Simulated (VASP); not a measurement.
A run of VASP 6.6.1:

The input INCAR:

```
PREC     = Accurate       # precision mode
ENCUT    = 600            # plane-wave cutoff, eV
EDIFF    = 1E-6           # SCF threshold, eV
ISMEAR   = -1             # smearing method
SIGMA    = 0.15           # smearing width, eV
LREAL    = False          # projectors in reciprocal space
LASPH    = True           # aspherical terms in the spheres
NELM     = 100            # most SCF steps
ALGO     = Fast           # electronic algorithm
ISIF     = 3              # what is computed and relaxed
LWAVE    = False          # write WAVECAR
LCHARG   = False          # write CHGCAR
GGA      = PS             # functional
IBRION   = 2              # ionic algorithm
NSW      = 80             # ionic steps
EDIFFG   = -0.001         # ionic threshold
```

Contents of KPOINTS:

```
Automatic mesh
0
Gamma
  8 8 4
```

File POSCAR:

```
Al6Ru
1.0
    3.7266467300     -3.2676271008      0.0000000000
    3.7266467300      3.2676271008      0.0000000000
    0.0000000000      0.0000000000      8.9408623281
Al Ru
12 2
Direct
    0.3196302108      0.3196302108      0.0000000000
    0.6803697892      0.6803697892      0.5000000000
    0.6803697892      0.6803697892      0.0000000000
    0.3196302108      0.3196302108      0.5000000000
    0.8570133593      0.1429866407      0.0984224312
    0.1429866407      0.8570133593      0.5984224312
    0.8570133593      0.1429866407      0.4015775688
    0.1429866407      0.8570133593      0.9015775688
    0.0215527268      0.6178939401      0.2500000000
    0.9784472732      0.3821060599      0.7500000000
    0.3821060599      0.9784472732      0.2500000000
    0.6178939401      0.0215527268      0.7500000000
    0.5355762206      0.4644237794      0.2500000000
    0.4644237794      0.5355762206      0.7500000000
```

Potentials or basis: VASP PAW PBE potentials, release 64 (Al, Ru_pv).

Run with:

```bash
$ cat potpaw_PBE.64/Al/POTCAR potpaw_PBE.64/Ru_pv/POTCAR > POTCAR
$ mpirun -np 1 vasp_std > vasp.out
```

Hardware: 1 thread of Oxide Virtual Turin-like Processor, on a shared host.

Task: Estimate the wall time of this run.

Result: It took 2.4 h on 1 thread of Oxide Virtual Turin-like Processor (shared host), peak memory 0.68 GiB. Counts: scf iterations 128, k points 63, ion steps 31.
